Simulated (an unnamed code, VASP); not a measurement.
**Two plane-wave programs on KI**

File INCAR:

```
PREC     = Accurate       # precision mode
ENCUT    = 500            # plane-wave cutoff, eV
EDIFF    = 1E-7           # SCF threshold, eV
ISMEAR   = 0              # smearing method
SIGMA    = 0.02           # smearing width, eV
LREAL    = F              # projectors in reciprocal space
LASPH    = T              # aspherical terms in the spheres
NELM     = 120            # most SCF steps
ALGO     = Normal         # electronic algorithm
ISIF     = 3              # what is computed and relaxed
LWAVE    = F              # write WAVECAR
LCHARG   = F              # write CHGCAR
GGA      = PE             # functional
IBRION   = 2              # ionic algorithm
NSW      = 80             # ionic steps
EDIFFG   = -0.01          # ionic threshold
GGA_COMPAT= F            
NELMIN   = 4
```

KPOINTS

```
regular mesh
0
Gamma
  6 6 6
```

Contents of POSCAR:

```
KI
1.0
    0.0000000000      3.5664317646      3.5664317646
    3.5664317646      0.0000000000      3.5664317646
    3.5664317646      3.5664317646      0.0000000000
K I
1 1
Direct
    0.0000000000      0.0000000000      0.0000000000
    0.5000000000      0.5000000000      0.5000000000
```

Input for the unnamed code:

```yaml
crystal:
  lattice:
    - [0.0, 3.5664317646, 3.5664317646]
    - [3.5664317646, 0.0, 3.5664317646]
    - [3.5664317646, 3.5664317646, 0.0]
  atoms:
    - { symbol: K, position: [0.0, 0.0, 0.0] }
    - { symbol: I, position: [0.5, 0.5, 0.5] }
basis:
  ecutwfc: 420
kpoints:
  mp_grid: { grid: [6, 6, 6] }
hamiltonian:
  xc: pbe
scf:
  occupations: { method: gaussian, width: 0.02 }
output:
  forces: true
  stress: true
  eigenvalues: true
relax:
  adjacent_minimum: "off"
  f_tol: 0.01
  max_steps: 60
  cell: { stress_tol: 0.1 }
```

Alike in both runs: task relaxation of cell and atoms; functional PBE; k mesh 6 × 6 × 6; occupations gaussian, width 0.02 eV; no spin polarisation.

```csv
,VASP,unnamed code
version,VASP 6.6.1,unnamed code
potentials or method,"VASP PAW PBE potentials, release 64 (K_sv, I), cutoff 500 eV","scalar-relativistic, plane waves, PAW"
valence electrons in the cell,16,26
```

|  | VASP | unnamed code | unnamed code less VASP |
| --- | --- | --- | --- |
| gap on the k mesh at the Fermi level, each at its own relaxed structure (eV) | 3.84 | 3.86 | +0.012 |
| relaxed volume (Å³/atom) | 46.47 | 46.29 | -0.178 |
| relaxed cell length with the largest relative difference (Å) | 5.084 | 5.078 | -0.0065 |

VASP's potentials hold 16 valence electrons a cell and the unnamed code's 26, so a difference there can come from the potentials and not from the codes.

Neither program's run includes spin-orbit coupling.

Run times:

|  | unnamed code | VASP |
| --- | --- | --- |
| wall time | 6.4 s | not given |
| run on | 1 thread | 1 core |
| processor | Arm Neoverse V2 | Intel Xeon 6975P-C |
| launch command | `dft run input.yaml --threads 1 --pin off --max-ram 2560MiB --backend cpu --events-out ev --progress --plain --runs-dir out` | `mpirun -np 1 vasp_std > vasp.out` |

Each time is that of a single run on a shared host, so it is rough. The unnamed code's time covers its whole relaxation, of 4 steps. The unnamed code was a development build. These times show the scale of the cost.
